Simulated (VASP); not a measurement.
Set up this calculation in VASP 6.6.1, as the native input.

```
Task                            : G0W0 quasiparticle levels
Functional                      : LDA
Potentials or basis             : VASP PAW LDA potentials, release 64 (B_GW, P_GW)
Cutoff                          : 500 eV
k mesh                          : 4 × 4 × 4
Occupations                     : gaussian, width 0.01 eV
Spin                            : no spin polarisation
Dipole correction               : no
GW scheme                       : G0W0
GW iterations                   : 1
Cutoff of the response function : 60
Frequency points                : 48
Empty bands                     : 30
Further INCAR settings          : ALGO = EVGW0; EDIFF = 1e-08; NBANDS = 34
```

The system is BP.

```
CELL_PARAMETERS angstrom
0.00000 2.26832 2.26832
2.26832 0.00000 2.26832
2.26832 2.26832 0.00000
ATOMIC_POSITIONS crystal
B 0.00000 0.00000 0.00000
P 0.25000 0.25000 0.25000
```

One way to write it, as run:

POSCAR

```
BP
1.0
    0.0000000000      2.2683154573      2.2683154573
    2.2683154573      0.0000000000      2.2683154573
    2.2683154573      2.2683154573      0.0000000000
B P
1 1
Direct
    0.0000000000      0.0000000000      0.0000000000
    0.2500000000      0.2500000000      0.2500000000
```

INCAR.step1

```
SYSTEM = BP
  PREC = Accurate
  ENCUT = 500
  EDIFF = 1E-8
  ISMEAR = 0
  SIGMA = 0.01
  LREAL = .False.
  LASPH = .True.
  NELM = 80
  ALGO = Normal
  LWAVE = .True.
  LCHARG = .False.
```

INCAR.step2

```
SYSTEM = BP
  PREC = Accurate
  ENCUT = 500
  EDIFF = 1E-8
  ISMEAR = 0
  SIGMA = 0.01
  LREAL = .False.
  LASPH = .True.
  NELM = 1
  ALGO = Exact
  LWAVE = .True.
  LCHARG = .False.
  NBANDS = 34
  LOPTICS = .True.
  ISTART = 1
```

INCAR.step3

```
SYSTEM = BP
  PREC = Accurate
  ENCUT = 500
  EDIFF = 1E-8
  ISMEAR = 0
  SIGMA = 0.01
  LREAL = .False.
  LASPH = .True.
  ALGO = EVGW0
  LWAVE = .False.
  LCHARG = .False.
  NELMGW = 1
  NBANDS = 34
  ENCUTGW = 60
  NOMEGA = 48
  PRECFOCK = Fast
  ISTART = 1
  NBANDSGW = 12
```

KPOINTS

```
regular mesh
0
Gamma
  4 4 4
  0 0 0
```

Potentials or basis: VASP PAW LDA potentials, release 64 (B_GW, P_GW).

The run is started by

```console
$ cat potpaw_LDA.64/B_GW/POTCAR potpaw_LDA.64/P_GW/POTCAR > POTCAR
$ cp INCAR.step1 INCAR
$ mpirun -np 1 vasp_std > vasp.out
$ cp INCAR.step2 INCAR
$ mpirun -np 1 vasp_std > vasp.out
$ cp INCAR.step3 INCAR
$ mpirun -np 1 vasp_std > vasp.out
```

Results of the run:

```yaml
Band_gap_on_the_k_mesh_mean-field_level: 1.27 eV, indirect (least direct gap 3.36 eV)
Quasiparticle_gap: 1.65 eV
Least_direct_quasiparticle_gap: 4.09 eV
```

Caveat: the k points lie up to 0.60 Å⁻¹ apart; bands, screening cutoff and mesh are small and nothing is extrapolated, so the quasiparticle values aren't converged.

Wall time 29 s on 1 thread of Intel(R) Xeon(R) Platinum 8375C CPU @ 2.90GHz (Ice Lake), with other jobs on the host, peak memory 0.19 GiB.
